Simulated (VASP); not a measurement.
Wanted: the native input for a VASP 6.6.1 run.

| Quantity | Value |
| --- | --- |
| Task | single point |
| Functional | PBE |
| Potentials or basis | VASP PAW PBE potentials, release 64 (Si, C) |
| Cutoff | 520 eV |
| k mesh | 6 × 6 × 6 |
| Occupations | gaussian, width 0.1 eV |
| Spin | no spin polarisation |
| Dipole correction | no |
| Further INCAR settings | ALGO = Normal; EDIFF = 1e-07; NBANDS = 18 |

The structure of Si4C lies in POSCAR:

```
Si4C
1.0
    4.7984362600      0.0000000000      0.0000000000
   -2.3992181300      4.1555677000      0.0000000000
    0.0000000000      0.0000000000      3.7371093600
Si C
4 1
Direct
    0.0000000000      0.0000000000      0.0000000000
    0.6479349300      0.0000000000      0.0000000000
    0.0000000000      0.6479349300      0.0000000000
    0.3520650700      0.3520650700      0.0000000000
    0.0000000000      0.0000000000      0.5000000000
```

The cell was generated, and may not be a known phase.

The input as run:

INCAR

```
SYSTEM = Si4C
PREC = Accurate
ENCUT = 520
EDIFF = 1E-7
ISMEAR = 0
SIGMA = 0.1
LREAL = .False.
LASPH = .True.
NELM = 60
ALGO = Normal
ISIF = 2
LWAVE = .False.
LCHARG = .True.
GGA = PE
LELF = .True.
LVHAR = .True.
NBANDS = 18
```

KPOINTS

```
Automatic mesh
0
Gamma
  6 6 6
  0 0 0
```

Potentials or basis: VASP PAW PBE potentials, release 64 (Si, C).

Command:

```console
$ cat potpaw_PBE.64/Si/POTCAR potpaw_PBE.64/C/POTCAR > POTCAR
$ mpirun -np 1 vasp_std > vasp.out
```

Results of the run:

The pressure is 79.9 GPa and the largest force is 22.259 eV/Å. The band gap on the k mesh is zero (bands 10 and 11 overlap by 3.47 eV).

Caveat: the stress differs along the axes, from 5 to 117 GPa; forces of over 1 eV/Å act on the atoms, so gaps and moduli don't describe the material at rest.

It took 40 s on 1 thread of Intel(R) Xeon(R) Platinum 8259CL CPU @ 2.50GHz (Skylake/Cascade Lake) (shared host), peak memory 0.18 GiB.
